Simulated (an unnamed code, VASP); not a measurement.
## One calculation of SiTe, two programs

```
CELL_PARAMETERS angstrom
0.00000 3.12797 3.12797
3.12797 0.00000 3.12797
3.12797 3.12797 0.00000
ATOMIC_POSITIONS crystal
Si 0.00000 0.00000 0.00000
Te 0.25000 0.25000 0.25000
```

Alike in both runs: task single point; functional PBE; k mesh 5 × 5 × 5; no spin polarisation.

```csv
,VASP,unnamed code
version,VASP 6.6.1,unnamed code
potentials or method,"VASP PAW PBE potentials, release 64 (Si, Te), cutoff 500 eV",PAW plane waves
occupations,"fermi-dirac, width 0.1 eV",fermi-dirac
valence electrons in the cell,10,20
```

|  | VASP | unnamed code | unnamed code less VASP |
| --- | --- | --- | --- |
| gap on the k mesh at the Fermi level (eV) | none | none | - |
| pressure (GPa) | 4.7 | 4.7 | -0.03 |

A gap of «none» marks a metal or a gap that the smearing closes. VASP's potentials hold 10 valence electrons a cell and the unnamed code's 20, so a difference there can come from the potentials and not from the codes.

Spin-orbit coupling is off throughout.

How long it took:

|  | VASP | unnamed code |
| --- | --- | --- |
| wall time | not given | 0.71 s |
| run on | 1 core | 1 thread |
| processor | Intel Xeon 6975P-C (Granite Rapids) | Intel Xeon 6975P-C (Granite Rapids) |
| launch command | `mpirun -np 1 vasp_std > vasp.out` | `dft run input.yaml --threads 1 --pin off --max-ram 2560MiB --backend cpu --events-out ev --progress --plain --runs-dir out` |

Each run was timed once on a shared host, so it is rough. A run may also have computed things that aren't shown. The unnamed code was a development build. These times show the scale of the cost.
